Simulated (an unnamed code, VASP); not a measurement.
**One calculation of WS2F, two programs**

```
CELL_PARAMETERS angstrom
3.16868 0.00000 0.00000
-1.58434 2.74415 0.00000
0.00000 0.00000 20.18573
ATOMIC_POSITIONS crystal
W 0.00000 0.00000 0.27707
S 0.33333 0.66667 0.35598
S 0.66667 0.33333 0.19816
F 0.11111 0.88889 0.41791
```

Alike in both runs: task single point; functional PBE; dispersion D3(BJ); k mesh 9 × 9 × 1; occupations gaussian, width 0.1 eV; collinear spin.

|  | VASP | unnamed code |
| --- | --- | --- |
| version | VASP 6.6.1 | unnamed code |
| potentials or method | VASP PAW PBE potentials, release 64 (W_sv, S, F) | scalar-relativistic, plane waves, PAW |
| plane-wave cutoff (eV) | 520 | 420 |
| valence electrons in the cell | 33 | 33 |

The unnamed code gave:

| Property | Result |
| --- | --- |
| gap on the k mesh at the Fermi level (eV) | none |
| rms of the force components (eV/Å) | 0.811 |
| net moment per atom (μB) | 0.00 |

Q: What did VASP give for the same quantities?

A: gap on the k mesh at the Fermi level (eV): none; rms of the force components (eV/Å): 0.815; net moment per atom (μB): 0.00.

Atom by atom the forces differ by 0.023 eV/Å (rms over components). A gap of «none» marks a metal or a gap that the smearing closes. The unnamed code's warnings: seeded moment not kept.

Neither program's run includes spin-orbit coupling.

How long it took:

|  | VASP | unnamed code |
| --- | --- | --- |
| wall time | not given | 53 s |
| run on | 1 core | 1 thread |
| processor | Intel Xeon 8259CL | Arm Neoverse N1 |
| launch command | `mpirun -np 1 vasp_std > vasp.out` | `dft run input.yaml --threads 1 --pin off --max-ram 3072MiB --backend cpu --events-out ev --progress --plain --runs-dir out` |

Each run was timed once on a host shared with other jobs, which can slow it. A time includes anything else that the run computed. The unnamed code was a development build. These times show the scale of the cost.
